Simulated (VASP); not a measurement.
Here is a VASP 6.6.1 calculation.

Contents of INCAR:

```
PREC = Accurate
ENCUT = 520
EDIFF = 1E-7
ISMEAR = -1
SIGMA = 0.1
LREAL = False
LASPH = True
NELM = 100
ALGO = Normal
ISIF = 2
LWAVE = False
LCHARG = False
LDIPOL = True
IDIPOL = 3
DIPOL = 0.5 0.5 0.500
GGA = PE
NBANDS = 33
```

KPOINTS

```
regular mesh
0
Gamma
  14 10 1
```

POSCAR

```
Pt
1.0
    2.8085470207      0.0000000000      0.0000000000
    0.0000000000      3.9718852873      0.0000000000
    0.0000000000      0.0000000000     21.6171000000
Pt
5
Direct
    0.0000000000      0.0000000000      0.3700775304
    0.5000000000      0.5000000000      0.4350387650
    0.0000000000      0.0000000000      0.5000000000
    0.5000000000      0.5000000000      0.5649612350
    0.0000000000      0.0000000000      0.6299224696
```

Potentials or basis: VASP PAW PBE potentials, release 64 (Pt).

Run with:

```bash
$ cat potpaw_PBE.64/Pt/POTCAR > POTCAR
$ mpirun -np 1 vasp_std > vasp.out
```

**Question.** Predict the band gap on the k mesh.

**Answer.** Zero (bands 25 and 26 overlap by 0.63 eV).

**Question.** What does it give for the largest force?

**Answer.** 0.984 eV/Å.

Forces on the atoms (eV/Å):
```
Pt   0.000  0.000  0.961
Pt   0.000  0.000 -0.984
Pt   0.000  0.000  0.000
Pt   0.000  0.000  0.984
Pt   0.000  0.000 -0.961
```

Caveat: spin-orbit coupling is left out, which moves the levels of the heavy elements.

Timing: the PBE single point behind this (5 atoms in its input) took 15 min on one MPI rank of AMD EPYC (Zen 3). The host was shared, so the time is rough.
